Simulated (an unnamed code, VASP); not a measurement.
## One calculation of Yb, two programs

INCAR

```
SYSTEM = Yb
ALGO = Normal
EDIFF = 1E-6
ENCUT = 520
GGA = PE
ISIF = 2
ISMEAR = -1
LASPH = .True.
LCHARG = .False.
LREAL = .False.
LWAVE = .False.
NBANDS = 31
NELM = 60
PREC = Accurate
SIGMA = 0.1
```

Contents of KPOINTS:

```
k-points
0
Gamma
  16 16 9
  0 0 0
```

POSCAR

```
Yb
1.0
    3.5829223926      0.0000000000      0.0000000000
   -1.7914611963      3.1029018118      0.0000000000
    0.0000000000      0.0000000000      5.8807326868
Yb
2
Direct
    0.3333333333      0.6666666667      0.2500000000
    0.6666666667      0.3333333333      0.7500000000
```

Input for the unnamed code:

```yaml
crystal:
  lattice:
    - [3.5829223926, 0.0, 0.0]
    - [-1.7914611963, 3.1029018118, 0.0]
    - [0.0, 0.0, 5.8807326868]
  atoms:
    - { symbol: Yb, position: [0.3333333333, 0.6666666667, 0.25] }
    - { symbol: Yb, position: [0.6666666667, 0.3333333333, 0.75] }
hamiltonian:
  xc: pbe
  pseudopotentials:
    kind: paw
    paw:
      Yb: "pseudopotentials/Yb.paw"
basis:
  ecutwfc: 420
  fft_grid_basis: typed
kpoints:
  mp_grid: { grid: [16, 16, 9], shift: [0, 0, 0] }
magnetization:
  spin_polarized: false
scf:
  occupations: { method: fermi_dirac, width: 0.1 }
output:
  stress: true
```

Alike in both runs: task single point; functional PBE; k mesh 16 × 16 × 9; occupations fermi-dirac, width 0.1 eV; no spin polarisation.

|  | VASP | unnamed code |
| --- | --- | --- |
| version | VASP 6.6.1 | unnamed code |
| potentials or method | VASP PAW PBE potentials, release 64 (Yb) | plane waves (420 eV) with PAW, scalar-relativistic |
| plane-wave cutoff (eV) | 520 | 420 |
| valence electrons in the cell | 48 | 48 |

|  | VASP | unnamed code | unnamed code less VASP |
| --- | --- | --- | --- |
| pressure (GPa) | 17.4 | 1.7 | -15.66 |
| traceless stress, the component that is largest in VASP (GPa) | 0.85 | 0.03 | -0.815 |

One of these differences is far larger than is usual between the two programs; its cause wasn't traced. The functional is the same, so the differences come from potentials, cutoffs and numerics.

Neither program's run includes spin-orbit coupling.
